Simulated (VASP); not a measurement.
A run of VASP 6.6.1 is set up as follows.

File INCAR:

```
PREC = Accurate ; ENCUT = 400
EDIFF = 1E-6 ; ISMEAR = -1
SIGMA = 0.01 ; LREAL = Auto
LASPH = True ; NELM = 120
ALGO = Normal ; ISIF = 2
LWAVE = False ; LCHARG = True
GGA = PE ; LELF = True
LVHAR = True ; NBANDS = 84
NELECT = 126.0 ; GGA_COMPAT = False
```

Contents of KPOINTS:

```
Automatic mesh
0
Gamma
  1 1 1
  0.25 0.25 0.25
```

POSCAR

```
Si30Sb
1.0
   -5.4697269700      5.4697269700      5.4697269700
    5.4697269700     -5.4697269700      5.4697269700
    5.4697269700      5.4697269700     -5.4697269700
Si Sb
30 1
Direct
   -0.0025567090     -0.0020298088      0.2482588267
    0.0013635050      0.2526342736      0.0019078649
   -0.0017801620      0.5010521576      0.7480950187
    0.0012248326      0.7482577325      0.5001342873
    0.2458758924     -0.0009448369     -0.0005989330
    0.2501804948      0.2504202691      0.7546125287
    0.2497598157      0.7494778117      0.2503115800
    0.5005502130      0.0041763511      0.7513556934
    0.4869987139      0.2548664691      0.4941824363
    0.5039328316      0.5010396342      0.2584366656
    0.5008337738      0.7516817608      0.0052666249
    0.7478757208      0.0030074627      0.5013992499
    0.7539890972      0.2538122118      0.2528895880
    0.7495590772      0.5010540773     -0.0025526868
    0.7330822950      0.7472160900      0.7403590750
   -0.0003182060      0.0009214354      0.5011784894
    0.0064102834      0.2510852932      0.2517349600
    0.0004292719      0.5010441134     -0.0006918993
   -0.0102828716      0.7485413847      0.7468298733
    0.2480670438     -0.0027321291      0.2495161107
    0.2525411246      0.2529946207      0.0063532422
    0.2526234870      0.5010686118      0.7577072901
    0.2564110618      0.7510401383      0.5017208382
    0.4997794250      0.0011544452      0.0012886384
    0.4983533026      0.2522398298      0.7477202285
    0.5005780938      0.7491044841      0.2544115104
    0.7518810395      0.0048692558      0.7533322088
    0.7422696822      0.2535261829      0.4993283056
    0.7481277443      0.5010441134      0.2472984497
    0.7472067660      0.7498961141     -0.0034253995
    0.3367381974      0.5010825065      0.5160861804
```

Potentials or basis: VASP PAW PBE potentials, release 64 (Si, Sb).

The run is started by

```sh
$ cat potpaw_PBE.64/Si/POTCAR potpaw_PBE.64/Sb/POTCAR > POTCAR
$ mpirun -np 1 vasp_std > vasp.out
```

Problem. What does it give for the largest force?

Solution. 0.285 eV/Å.

Forces in eV/Å, atoms in the order of the input:
```
Si  -0.018 -0.002 -0.005
Si   0.011  0.022  0.020
Si   0.037 -0.008 -0.038
Si   0.008 -0.005  0.004
Si  -0.008  0.011  0.006
Si   0.010  0.004  0.003
Si  -0.019  0.024 -0.013
Si   0.003 -0.001  0.018
Si  -0.057 -0.021  0.054
Si  -0.088  0.115  0.088
Si  -0.002  0.003 -0.010
Si  -0.006  0.011  0.009
Si  -0.003 -0.005 -0.008
Si  -0.032 -0.005  0.032
Si  -0.055 -0.019  0.059
Si   0.000  0.001  0.003
Si   0.003 -0.040 -0.055
Si   0.003  0.003 -0.001
Si   0.001  0.006  0.013
Si  -0.020  0.012 -0.002
Si   0.017  0.048  0.009
Si   0.106 -0.012 -0.107
Si   0.054 -0.041 -0.004
Si  -0.003  0.001  0.002
Si  -0.010 -0.037  0.039
Si  -0.010  0.048 -0.016
Si   0.001  0.012  0.019
Si  -0.014  0.006 -0.001
Si  -0.063  0.000  0.063
Si  -0.039 -0.038  0.009
Sb   0.191 -0.090 -0.192
```

Caveat: the k points lie up to 0.81 Å⁻¹ apart, too coarse for converged energies, forces and pressures; the cell carries a net charge on a neutralising background, which shifts energy and pressure.

Cost: the PBE single point behind this (31 atoms in its input) took 4.6 min (wall time) on one MPI rank of Intel Xeon 8481C. The host was shared with other jobs.
